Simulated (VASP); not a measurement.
# Sc4BP3 (P-3m1) in VASP: a series of runs

The runs below take Sc4BP3 through single point, with PBE.

All numbers are computed with VASP 6.6.1; they aren't measurements. Logs are shortened: lines on timing, memory, paths and dates and some standing lists are left out, and cuts for length are marked.

**1. The cell of the first run**

The structure is trigonal, space group P-3m1 (No. 164). The conventional cell has a = 3.642 Å, b = 3.642 Å, c = 12.615 Å, α = 90.00°, β = 90.00°, γ = 120.00°. Within 3.5 Å of Sc (site symmetry 3m) lie 6 P at 2.62 to 2.67 Å and 1 Sc at 3.31 Å. Sc (site symmetry 3m) has 3 B at 2.54 Å and 3 P at 2.69 Å and 1 Sc at 3.31 Å within 3.4 Å. B (site symmetry -3m) has 6 Sc at 2.54 Å within 3.4 Å. P (site symmetry 3m) has 6 Sc at 2.67 to 2.69 Å within 3.5 Å. P (site symmetry -3m) has 6 Sc at 2.62 Å within 3.5 Å.

**2. Single point, PBE, collinear spin**

The input, INCAR:

```
SYSTEM = Sc4BP3
PREC = Accurate
ENCUT = 520
EDIFF = 1E-6
ISMEAR = 0
SIGMA = 0.1
LREAL = .False.
LASPH = .True.
NELM = 150
ALGO = Normal
ISIF = 2
LWAVE = .False.
LCHARG = .False.
ISPIN = 2
MAGMOM = 1 1 1 1 0 0 0 0
LORBIT = 11
LMAXMIX = 4
GGA = PE
NBANDS = 45
```

The input, KPOINTS:

```
regular mesh
0
Gamma
  6 6 2
  0 0 0
```

The input, POSCAR:

```
Sc4BP3
1.0
    3.6423475125      0.0000000000      0.0000000000
   -1.8211737563      3.1543654752      0.0000000000
    0.0000000000      0.0000000000     12.6145116994
Sc B P
4 1 3
Direct
    0.3333333333      0.6666666667      0.3754884998
    0.3333333333      0.6666666667      0.1130093705
    0.6666666667      0.3333333333      0.8869906295
    0.6666666667      0.3333333333      0.6245115002
    0.0000000000      0.0000000000      0.0000000000
    0.6666666667      0.3333333333      0.2454226645
    0.3333333333      0.6666666667      0.7545773355
    0.0000000000      0.0000000000      0.5000000000
```

Potentials or basis: VASP PAW PBE potentials, release 64 (Sc_sv, B, P).

The run is started by

```
$ cat potpaw_PBE.64/Sc_sv/POTCAR potpaw_PBE.64/B/POTCAR potpaw_PBE.64/P/POTCAR > POTCAR
$ mpirun -np 1 vasp_std > vasp.out
```

OUTCAR:

```text
SYSTEM = Sc4BP3
   PREC = Accurate
   ENCUT = 520
   EDIFF = 1E-6
   ISMEAR = 0
   LREAL = .False.
   LASPH = .True.
   NELM = 150
   ISIF = 2
   ISPIN = 2
   LORBIT = 11
   GGA = PE

 ion  position               nearest neighbor table
   1  0.333  0.667  0.375-   8 2.62   8 2.62   8 2.62   6 2.67   6 2.67   6 2.67   2 3.31
   2  0.333  0.667  0.113-   5 2.54   5 2.54   5 2.54   6 2.69   6 2.69   6 2.69   1 3.31
   3  0.667  0.333  0.887-   5 2.54   5 2.54   5 2.54   7 2.69   7 2.69   7 2.69   4 3.31
   4  0.667  0.333  0.625-   8 2.62   8 2.62   8 2.62   7 2.67   7 2.67   7 2.67   3 3.31
   5  0.000  0.000  0.000-   2 2.54   3 2.54   2 2.54   3 2.54   3 2.54   2 2.54
   6  0.667  0.333  0.245-   1 2.67   1 2.67   1 2.67   2 2.69   2 2.69   2 2.69
   7  0.333  0.667  0.755-   4 2.67   4 2.67   4 2.67   3 2.69   3 2.69   3 2.69
   8  0.000  0.000  0.500-   1 2.62   4 2.62   1 2.62   4 2.62   4 2.62   1 2.62

  LATTYP: Found a hexagonal cell.
 ALAT       =     3.6423475125
 C/A-ratio  =     3.4632916426

  Lattice vectors:

 A1 = (   3.6423475125,   0.0000000000,   0.0000000000)
 A2 = (  -1.8211737563,   3.1543654752,   0.0000000000)
 A3 = (   0.0000000000,   0.0000000000,  12.6145116994)

Analysis of symmetry for initial positions (statically):
=====================================================================
 Subroutine PRICEL returns:
 Original cell was already a primitive cell.

 Routine SETGRP: Setting up the symmetry group for a
 hexagonal supercell.

 Subroutine GETGRP returns: Found 12 space group operations
 (whereof 12 operations were pure point group operations)
 out of a pool of 24 trial point group operations.

The static configuration has the point symmetry D_3d.

Analysis of symmetry for dynamics (positions and initial velocities):
=====================================================================
 Subroutine PRICEL returns:
 Original cell was already a primitive cell.

 Routine SETGRP: Setting up the symmetry group for a
 hexagonal supercell.

 Subroutine GETGRP returns: Found 12 space group operations
 (whereof 12 operations were pure point group operations)
 out of a pool of 24 trial point group operations.

The dynamic configuration has the point symmetry D_3d.

Analysis of structural, dynamic, and magnetic symmetry:
=====================================================================
 Subroutine PRICEL returns:
 Original cell was already a primitive cell.

 Routine SETGRP: Setting up the symmetry group for a
 hexagonal supercell.

 Subroutine GETGRP returns: Found 12 space group operations
 (whereof 12 operations were pure point group operations)
 out of a pool of 24 trial point group operations.

The overall configuration has the point symmetry D_3d.

 Subroutine INISYM returns: Found 12 space group operations
 (whereof 12 operations are pure point group operations),
 and found     1 'primitive' translations

----------------------------------------------------------------------------------------

                                     Primitive cell

  volume of cell :     144.9318

  direct lattice vectors                    reciprocal lattice vectors
     3.642347513  0.000000000  0.000000000     0.274548213  0.158510485  0.000000000
    -1.821173756  3.154365475  0.000000000     0.000000000  0.317020969  0.000000000
     0.000000000  0.000000000 12.614511699     0.000000000  0.000000000  0.079273778

  length of vectors
     3.642347513  3.642347512 12.614511699     0.317020969  0.317020969  0.079273778

  position of ions in fractional coordinates (direct lattice)
     0.333333333  0.666666667  0.375488500
     0.333333333  0.666666667  0.113009371
     0.666666667  0.333333333  0.886990629
     0.666666667  0.333333333  0.624511500
     0.000000000  0.000000000  0.000000000
     0.666666667  0.333333333  0.245422664
     0.333333333  0.666666667  0.754577336
     0.000000000  0.000000000  0.500000000

  ion indices of the primitive-cell ions
   primitive index   ion index
                 1           1
                 2           2
                 3           3
[... 50 lines left out ...]
   total plane-waves  NPLWV =  75264
   dimension x,y,z NGX =    28 NGY =   28 NGZ =   96
   dimension x,y,z NGXF=    56 NGYF=   56 NGZF=  192
   ions per type =               4   1   3
   NGX,Y,Z   is equivalent  to a cutoff of  12.78, 12.78, 12.65 a.u.
   NGXF,Y,Z  is equivalent  to a cutoff of  25.56, 25.56, 25.30 a.u.
 SYSTEM =  Sc4BP3
   PREC   = accura    normal or accurate (medium, high low for compatibility)
   ISTART =      0    job   : 0-new  1-cont  2-samecut
   ICHARG =      2    charge: 1-file 2-atom 10-const
   ISPIN  =      2    spin polarized calculation?
   LNONCOLLINEAR =      F non collinear calculations
   LSORBIT =      F    spin-orbit coupling
   LASPH  =      T    aspherical Exc in radial PAW
   ENCUT  =  520.0 eV  38.22 Ry    6.18 a.u.   6.77  6.77 23.45*2*pi/ulx,y,z
   NELM   =    150;   NELMIN=  2; NELMDL= -5     # of ELM steps
   EDIFF  = 0.1E-05   stopping-criterion for ELM
   LREAL  =      F    real-space projection
   EDIFFG = 0.1E-04   stopping-criterion for IOM
   NSW    =      0    number of steps for IOM
   IBRION =     -1    ionic relax: 0-MD 1-quasi-New 2-CG
   NFREE  =      0    steps in history (QN), initial steepest desc. (CG)
   ISIF   =      2    stress and relaxation
   ISYM   =      2    0-nonsym 1-usesym 2-fastsym
   POTIM  = 0.5000    time-step for ionic-motion
   TEBEG  =    0.0;   TEEND  =   0.0 temperature during run
   PSTRESS=    0.0 pullay stress
   NELECT =      62.0000    total number of electrons
   NUPDOWN=      -1.0000    fix difference up-down
   EMIN   =  10.00;   EMAX   =-10.00  energy-range for DOS
   EFERMI =   0.00;   METHOD = LEGACY
   ISMEAR =     0;   SIGMA  =   0.10  broadening in eV -4-tet -1-fermi 0-gaus
   EFERMI_NEDOS =   21; number of points for ismear=-14 and -15
   IALGO  =     38    algorithm
   IMIX   =      4    mixing-type and parameters
     AMIX     =   0.40;   BMIX     =  1.00
     AMIX_MAG =   1.60;   BMIX_MAG =  1.00
  volume/ion in A,a.u.               =      18.12       122.26
  Fermi-wavevector in a.u.,A,eV,Ry     =   1.233533  2.331039 20.702676  1.521604
  Thomas-Fermi vector in A             =   2.368259
   LORBIT       =     11    0 simple, 1 ext, 2 COOP (PROOUT), +10 PAW based schemes
   GGA     = PE    functional components
   LHFCALC =     F    Hartree Fock is set to
   AEXX    =    0.0000 exact exchange contribution
   IVDW    =     0    specifies the selected vdW correction
   LEPSILON=     F    determine dielectric tensor
   LRPA    =     F    only Hartree local field effects (RPA)
 spin polarized calculation
 Gauss-broadening in eV      SIGMA  =   0.10
  energy-cutoff  :      520.00
  volume of cell :      144.93
 maximum number of plane-waves:      3918
 NGX is ok and might be reduce to    28
   NGX = 13   NGY = 13   NGZ = 47

 number of electron      61.9999997 magnetization       0.0010175

 number of electron      61.9999997 magnetization      -0.0002554

 Free energy of the ion-electron system (eV)
  ---------------------------------------------------
  ext. energy  EPLUGINS =         0.00000000
  ---------------------------------------------------
  free energy    TOTEN  =       -55.73627198 eV

  energy without entropy =      -55.72523157  energy(sigma->0) =      -55.73075177

 E-fermi :   4.7318     XC(G=0): -10.4809

 val. band max:        4.6632922591   @ k =   0.3333   0.3333   0.0000
 cond. band min:       4.7878254700   @ k =   0.5000   0.0000   0.0000
 fundamental gap:      0.1245332109
 Fermi energy:         4.7318195849

 spin component 1

 k-point     1 :       0.0000    0.0000    0.0000
  band No.  band energies     occupation
      1     -44.2092      1.00000
      2     -44.2038      1.00000
      3     -43.8925      1.00000
      4     -43.8815      1.00000
      5     -22.8927      1.00000
      6     -22.8244      1.00000
[... 633 lines left out ...]
     42       8.4500      0.00000
     43       8.6465      0.00000
 Fermi energy:         4.7318195849

 spin component 2

 k-point     1 :       0.0000    0.0000    0.0000
  band No.  band energies     occupation
      1     -44.2093      1.00000
      2     -44.2039      1.00000
      3     -43.8923      1.00000
      4     -43.8814      1.00000
      5     -22.8928      1.00000
      6     -22.8245      1.00000
[... 633 lines left out ...]
     42       8.4500      0.00000
     43       8.6465      0.00000
 [bands above 43 left out]

------------------------ aborting loop because EDIFF is reached ----------------------------------------

  FORCE on cell =-STRESS in cart. coord.  units (eV):
  Direction    XX          YY          ZZ          XY          YZ          ZX
  --------------------------------------------------------------------------------------
  -------------------------------------------------------------------------------------
  Total       -0.2692004     -0.2692004      0.7264669      0.0000000     -0.0000000     -0.0000000
  in kB       -2.9759284     -2.9759284      8.0308693      0.0000000     -0.0000000     -0.0000000
  external PRESSURE =       0.6930041 kB  Pullay stress =       0.0000000 kB

 VOLUME and BASIS-vectors are now :
 -----------------------------------------------------------------------------
  energy-cutoff  :      520.00
  volume of cell :      144.93
      direct lattice vectors                 reciprocal lattice vectors
     3.642347513  0.000000000  0.000000000     0.274548213  0.158510485  0.000000000
    -1.821173756  3.154365475  0.000000000     0.000000000  0.317020969  0.000000000
     0.000000000  0.000000000 12.614511699     0.000000000  0.000000000  0.079273778

 POSITION                                       TOTAL-FORCE (eV/Angst)
 -----------------------------------------------------------------------------------
     -0.00000      2.10291      4.73660        -0.000000      0.000000     -0.043546
     -0.00000      2.10291      1.42556         0.000000      0.000000      0.022663
      1.82117      1.05146     11.18895        -0.000000      0.000000     -0.022663
      1.82117      1.05146      7.87791         0.000000     -0.000000      0.043546
      0.00000      0.00000      0.00000         0.000000      0.000000      0.000000
      1.82117      1.05146      3.09589         0.000000      0.000000      0.087941
     -0.00000      2.10291      9.51862        -0.000000      0.000000     -0.087941
      0.00000      0.00000      6.30726         0.000000      0.000000      0.000000
 -----------------------------------------------------------------------------------
    total drift:                                0.000000      0.000000      0.000000

  FREE ENERGIE OF THE ION-ELECTRON SYSTEM (eV)
  ---------------------------------------------------
  free  energy   TOTEN  =       -55.7362719752 eV

  energy  without entropy=      -55.7252315729  energy(sigma->0) =      -55.73075177

 total charge

# of ion       s       p       d       tot
------------------------------------------
    1        2.192   6.176   1.085   9.453
    2        2.196   6.163   1.033   9.392
    3        2.196   6.163   1.033   9.392
    4        2.192   6.176   1.085   9.453
    5        0.757   0.897   0.000   1.654
    6        1.035   1.529   0.000   2.565
    7        1.035   1.529   0.000   2.565
    8        1.033   1.579   0.000   2.612
--------------------------------------------------
tot         12.637  30.212   4.237  47.085

 magnetization (x)

# of ion       s       p       d       tot
------------------------------------------
    1       -0.000  -0.000  -0.000  -0.000
    2        0.000   0.000   0.000   0.000
    3        0.000   0.000   0.000   0.000
    4       -0.000  -0.000  -0.000  -0.000
    5        0.000   0.000   0.000   0.000
    6        0.000  -0.000   0.000   0.000
    7        0.000  -0.000   0.000   0.000
    8        0.000   0.000   0.000   0.000
--------------------------------------------------
tot          0.000   0.000  -0.000   0.000
```

It took 8.6 min on 1 thread of Intel Xeon 8259CL, shared host; peak memory 0.39 GiB.

Results:

```yaml
Free_energy: -55.7363 eV
Pressure: 0.1 GPa
Largest_force: 0.088 eV/Å
Band_gap_on_the_k_mesh: zero (filled and empty bands overlap)
Net_moment: 0.00 μB per cell
Valence_electrons_inside_the_program's_atomic_spheres: Sc 9.45, 9.39 (each value once); B 1.65; P 2.56, 2.61 (each value once)
```

Forces in eV/Å, atoms in the order of the input:
```
Sc   0.000  0.000 -0.044
Sc   0.000  0.000  0.023
Sc   0.000  0.000 -0.023
Sc   0.000  0.000  0.044
B    0.000  0.000  0.000
P    0.000  0.000  0.088
P    0.000  0.000 -0.088
P    0.000  0.000  0.000
```

Levels at points of the mesh, in eV from the Fermi level:
Spin up:
```tsv
k point	band 27	band 28	band 29	band 30	band 31	band 32	band 33	band 34	band 35	band 36
(0.00, 0.00, 0.00)	-0.30	-0.09	-0.09	0.96	1.22	1.71	1.71	1.85	1.85	2.00
(0.50, 0.00, 0.00)	-1.53	-1.09	-0.83	-0.62	-0.20	0.06	0.65	1.10	1.85	2.89
(0.00, 0.00, 0.50)	-0.42	-0.24	0.57	0.57	0.85	0.85	1.81	1.81	1.94	2.19
(0.50, 0.00, 0.50)	-1.52	-1.21	-0.94	-0.48	-0.24	0.27	0.57	0.71	2.23	3.08
```
Spin down:
```tsv
k point	band 27	band 28	band 29	band 30	band 31	band 32	band 33	band 34	band 35	band 36
(0.00, 0.00, 0.00)	-0.30	-0.09	-0.09	0.96	1.22	1.71	1.71	1.85	1.85	2.00
(0.50, 0.00, 0.00)	-1.53	-1.09	-0.83	-0.62	-0.20	0.06	0.65	1.10	1.85	2.89
(0.00, 0.00, 0.50)	-0.42	-0.24	0.57	0.57	0.85	0.85	1.81	1.81	1.94	2.19
(0.50, 0.00, 0.50)	-1.52	-1.21	-0.94	-0.48	-0.24	0.27	0.57	0.71	2.23	3.08
```

**3. Single point, PBE**

The input, INCAR:

```
SYSTEM = Sc4BP3
  PREC = Accurate
  ENCUT = 520
  EDIFF = 1E-7
  ISMEAR = 0
  SIGMA = 0.2
  LREAL = .False.
  LASPH = .True.
  NELM = 60
  ALGO = Normal
  ISIF = 2
  LWAVE = .False.
  LCHARG = .True.
  GGA = PE
  LELF = .True.
  LVHAR = .True.
  NBANDS = 41
```

The input, KPOINTS:

```
Automatic mesh
0
Gamma
  5 5 2
  0 0 0
```

POSCAR is that of step 2.

Potentials or basis: VASP PAW PBE potentials, release 64 (Sc_sv, B, P).

The run is started by

```
$ cat potpaw_PBE.64/Sc_sv/POTCAR potpaw_PBE.64/B/POTCAR potpaw_PBE.64/P/POTCAR > POTCAR
$ mpirun -np 1 vasp_std > vasp.out
```

Run time: 48 s. Hardware: 1 thread of AMD EPYC 9R45 (Zen 5), shared host; peak memory 0.25 GiB.

The run converged. Its results:

```yaml
Free_energy: -55.7203 eV
Pressure: 0.2 GPa
Largest_force: 0.047 eV/Å
Band_gap_on_the_k_mesh: zero (bands 31 and 32 overlap by 1.37 eV)
```

Forces on the atoms (eV/Å):
```
Sc   0.000  0.000 -0.025
Sc   0.000  0.000 -0.035
Sc   0.000  0.000  0.035
Sc   0.000  0.000  0.025
B    0.000  0.000  0.000
P    0.000  0.000  0.047
P    0.000  0.000 -0.047
P    0.000  0.000  0.000
```

Stress tensor (GPa, compression positive):
```
0.21 0.00 0.00
0.00 0.21 0.00
0.00 0.00 0.32
```

Levels at points of the mesh, in eV from the Fermi level:
```
           k point  band 28  band 29  band 30  band 31  band 32  band 33  band 34  band 35
(0.00, 0.00, 0.00)    -0.09    -0.09     0.96     1.22     1.70     1.70     1.85     1.85
(0.00, 0.00, 0.50)    -0.26     0.57     0.57     0.85     0.85     1.80     1.80     1.93
```

Caveat: the k points lie up to 0.40 Å⁻¹ apart, too coarse for converged energies and pressures of a metal.

The gap in the log of VASP goes by the Fermi energy; the results here count the filled bands.